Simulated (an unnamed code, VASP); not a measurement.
## One calculation of ZnS, two programs

```
Zn S
1.0
     2.70465   -2.70465    0.00000
     2.70465    0.00000   -2.70465
     6.31103    4.95843    4.95843
Zn S
3 3
Cartesian
  4.2825 -1.1268 -1.1268
  4.2825 4.2825 4.2825
  4.2825 1.5779 1.5779
  8.3395 2.9302 2.9302
  8.3395 0.2256 0.2256
  2.9302 0.2256 0.2256
```

Alike in both runs: task single point; functional PBE; k mesh 8 × 8 × 3; occupations gaussian, width 0.05 eV; no spin polarisation.

|  | VASP | unnamed code |
| --- | --- | --- |
| version | VASP 6.6.1 | unnamed code |
| potentials or method | VASP PAW PBE potentials, release 64 (Zn, S) | scalar-relativistic, plane waves, PAW |
| plane-wave cutoff (eV) | 520 | 420 |
| valence electrons in the cell | 54 | 54 |

```tsv
	VASP	unnamed code	unnamed code less VASP
gap on the k mesh at the Fermi level (eV)	1.54	1.54	-0.005
least direct gap on the mesh (eV)	1.54	1.54	-0.005
pressure (GPa)	1.0	0.9	-0.15
traceless stress, the component that is largest in VASP (GPa)	-3.11	-3.11	-0.008
rms of the force components (eV/Å)	0.227	0.226	-0.0010
```

Atom by atom the forces differ by 0.003 eV/Å (rms over components). The functional is the same, so the differences come from potentials, cutoffs and numerics.

Cost of the runs:

|  | VASP | unnamed code |
| --- | --- | --- |
| wall time | not given | 8.8 s |
| run on | 1 core | 2 threads |
| processor | AMD EPYC 7R13 (Zen 3) | Intel Xeon Platinum 8259CL (Skylake/Cascade Lake) |
| launch command | `mpirun -np 1 vasp_std > vasp.out` | `dft run input.yaml --threads 2 --pin off --max-ram 5120MiB --backend cpu --events-out ev --progress --plain --runs-dir out` |

Each run was timed once on a host shared with other jobs, which can slow it. A time includes anything else that the run computed. The unnamed code was a development build.
